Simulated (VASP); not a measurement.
Write the native input for VASP 6.6.1 that does the following.

- Task: single point
- Functional: PBE
- Potentials or basis: VASP PAW PBE potentials, release 64 (Sb, O)
- Cutoff: 600 eV
- k mesh: 4 × 4 × 3
- Occupations: gaussian, width 0.2 eV
- Spin: no spin polarisation
- Dipole correction: no
- Further INCAR settings: ALGO = Normal; EDIFF = 1e-06; NBANDS = 22

The structure of SbO4 lies in POSCAR:

```
SbO4
1.0
    3.8816294520      0.0000000000      0.0000000000
    0.0000000000      3.8816294520      0.0000000000
    0.0000000000      0.0000000000      5.7470443459
Sb O
1 4
Direct
    0.0000000000      0.0000000000      0.0000000000
    0.0000000000      0.0000000000      0.6125257124
    0.0000000000      0.0000000000      0.3874742876
    0.0000000000      0.5000000000      0.0000000000
    0.5000000000      0.0000000000      0.0000000000
```

These files were run (other wordings do the same):

INCAR

```
ALGO = Normal ; EDIFF = 1E-6
ENCUT = 600 ; GGA = PE
GGA_COMPAT = False ; ISIF = 2
ISMEAR = 0 ; LASPH = True
LCHARG = False ; LREAL = False
LWAVE = False ; NBANDS = 22
NELM = 120 ; PREC = Accurate
SIGMA = 0.2
```

KPOINTS

```
k-points
0
Gamma
  4 4 3
```

Potentials or basis: VASP PAW PBE potentials, release 64 (Sb, O).

The run is started by

```console
$ cat potpaw_PBE.64/Sb/POTCAR potpaw_PBE.64/O/POTCAR > POTCAR
$ mpirun -np 1 vasp_std > vasp.out
```

It gave:

```json
{"Pressure": "0.4 GPa", "Largest force": "0.492 eV/Å", "Band gap on the k mesh": "zero (an odd number of electrons rules out a gap without spin polarisation)"}
```

Caveat: the k points lie up to 0.40 Å⁻¹ apart, too coarse for converged energies and pressures of a metal; spin-orbit coupling is left out, which moves the levels of the heavy elements; an odd number of electrons without spin polarisation forces a metal; a magnetic or distorted state may lie lower.

It took 22 s on 1 thread of Intel Xeon 8481C, with other jobs on the host, peak memory 0.22 GiB.
